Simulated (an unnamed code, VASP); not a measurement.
Two plane-wave programs on Al6Ru

```xyz
14
Lattice="3.7266 -3.2676 0.0000 3.7266 3.2676 0.0000 0.0000 0.0000 8.9409" Properties=species:S:1:pos:R:3 pbc="T T T"
Al    2.3823    0.0000    0.0000
Al    5.0710    0.0000    4.4704
Al    5.0710    0.0000    0.0000
Al    2.3823    0.0000    4.4704
Al    3.7266   -2.3332    0.8800
Al    3.7266    2.3332    5.3504
Al    3.7266   -2.3332    3.5904
Al    3.7266    2.3332    8.0609
Al    2.3830    1.9486    2.2352
Al    5.0703   -1.9486    6.7056
Al    5.0703    1.9486    2.2352
Al    2.3830   -1.9486    6.7056
Ru    3.7266   -0.2325    2.2352
Ru    3.7266    0.2325    6.7056
```

Alike in both runs: task relaxation of cell and atoms; functional PBEsol; k mesh 8 × 8 × 4; occupations fermi-dirac, width 0.15 eV; no spin polarisation.

```csv
,VASP,unnamed code
version,VASP 6.6.1,unnamed code
potentials or method,"VASP PAW PBE potentials, release 64 (Al, Ru_pv)","scalar-relativistic, plane waves, PAW"
plane-wave cutoff (eV),600,420
valence electrons in the cell,64,68
```

The unnamed code gave:

* gap on the k mesh at the Fermi level, each at its own relaxed structure (eV): none
* relaxed volume (Å³/atom): 15.56
* relaxed length of the cell vector where the two differ most in proportion (Å): 4.959

Task: What did VASP give for the same quantities?

Result: gap on the k mesh at the Fermi level, each at its own relaxed structure (eV): none; relaxed volume (Å³/atom): 15.57; relaxed length of the cell vector where the two differ most in proportion (Å): 4.960.

VASP's potentials were made for PBE, not for PBEsol. A gap of «none» marks a metal or a gap that the smearing closes. VASP's potentials hold 64 valence electrons a cell and the unnamed code's 68, so a difference there can come from the potentials and not from the codes.

Run times:

- unnamed code: 23 s of wall time on 4 threads of an AMD EPYC 9R45 (Zen 5), started by `dft run input.yaml --threads 4 --pin off --max-ram 12288MiB --backend cpu --events-out ev --progress --plain --runs-dir out`.

Each run was timed once on a host shared with other jobs, which can slow it. The unnamed code's time covers its whole relaxation, of 5 steps. The unnamed code was a development build. These times show the scale of the cost.
